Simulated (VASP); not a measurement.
Input of a VASP 6.6.1 run:

The input INCAR:

```
SYSTEM = Yb
PREC = Accurate
ENCUT = 690
EDIFF = 1E-6
ISMEAR = -1
SIGMA = 0.1
LREAL = .FALSE.
LASPH = .TRUE.
NELM = 300
ALGO = All
ISIF = 2
LWAVE = .FALSE.
LCHARG = .TRUE.
GGA = PE
LVHAR = .TRUE.
NBANDS = 56
GGA_COMPAT = .FALSE.
LMAXMIX = 6
ISEARCH = 1
KPAR = 4
```

Contents of KPOINTS:

```
regular mesh
0
G
  13 13 4
  0 0 0
```

Contents of POSCAR:

```
Yb
1.0
    3.6952680013      0.0000000000      0.0000000000
   -1.8476340006      3.2001959629      0.0000000000
    0.0000000000      0.0000000000     12.0789230722
Yb
4
Direct
    1.0000000000      1.0000000000      1.0000000000
    1.0000000000      1.0000000000      0.5000000000
    0.3333333333      0.6666666667      0.2500000000
    0.6666666667      0.3333333333      0.7500000000
```

Potentials or basis: VASP PAW PBE potentials, release 64 (Yb).

Run with:

```sh
$ cat potpaw_PBE.64/Yb/POTCAR > POTCAR
$ mpirun -np 4 vasp_std > vasp.out
```

Estimate the pressure.

-0.3 GPa.

Predict the band gap on the k mesh.

zero (bands 48 and 49 overlap by 0.11 eV).

Caveat: spin-orbit coupling is left out, which moves the levels of the heavy elements. Spin polarisation is off, so any magnetic state and its effect on volume and gap are missing.

Cost: the PBE single point behind this (4 atoms in its input) took 19 min (wall time) on 4 MPI ranks of Intel Xeon Platinum 8259CL (Skylake/Cascade Lake). The host was shared with other jobs.
